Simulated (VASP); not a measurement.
Write the native input for VASP 6.6.1 that does the following.

* Task: single point
* Functional: PBE
* Potentials or basis: VASP PAW PBE potentials, release 64 (Hf_pv, Pd, N)
* Cutoff: 600 eV
* k mesh: 3 × 3 × 3
* Occupations: gaussian, width 0.15 eV
* Spin: no spin polarisation
* Dipole correction: no
* Further INCAR settings: ALGO = Normal; EDIFF = 1e-06; NBANDS = 34

The structure of HfPd2N4 lies in POSCAR:

```
HfPd2N4
1.0
   -2.7693607490      2.7693607490      2.6323030801
    2.7693607490     -2.7693607490      2.6323030801
    2.7693607490      2.7693607490     -2.6323030801
Hf Pd N
1 2 4
Direct
    0.0000000000      0.0000000000      0.0000000000
    0.7500000000      0.2500000000      0.5000000000
    0.2500000000      0.7500000000      0.5000000000
    0.2724995766      0.2724995766      0.5449991532
    0.7275004234      0.7275004234      0.4550008468
    0.2724995766      0.7275004234      0.0000000000
    0.7275004234      0.2724995766      0.0000000000
```

The cell was generated, and may not be a known phase.

One way to write it, as run:

INCAR

```
PREC = Accurate
ENCUT = 600
EDIFF = 1E-6
ISMEAR = 0
SIGMA = 0.15
LREAL = F
LASPH = T
NELM = 120
ALGO = Normal
ISIF = 2
LWAVE = F
LCHARG = F
GGA = PE
NBANDS = 34
GGA_COMPAT = F
```

KPOINTS

```
Automatic mesh
0
Gamma
  3 3 3
```

Potentials or basis: VASP PAW PBE potentials, release 64 (Hf_pv, Pd, N).

Command:

```console
$ cat potpaw_PBE.64/Hf_pv/POTCAR potpaw_PBE.64/Pd/POTCAR potpaw_PBE.64/N/POTCAR > POTCAR
$ mpirun -np 1 vasp_std > vasp.out
```

It gave:

```json
{
 "Pressure": "-1.1 GPa",
 "Largest force": "0.073 eV/Å",
 "Band gap on the k mesh": "zero (bands 25 and 26 overlap by 1.65 eV)"
}
```

Caveat: the k points lie up to 0.55 Å⁻¹ apart, too coarse for converged energies and pressures of a metal; spin-orbit coupling is left out, which moves the levels of the heavy elements.

Wall time 72 s on 1 thread of Intel Xeon 8259CL (shared host), peak memory 0.24 GiB.
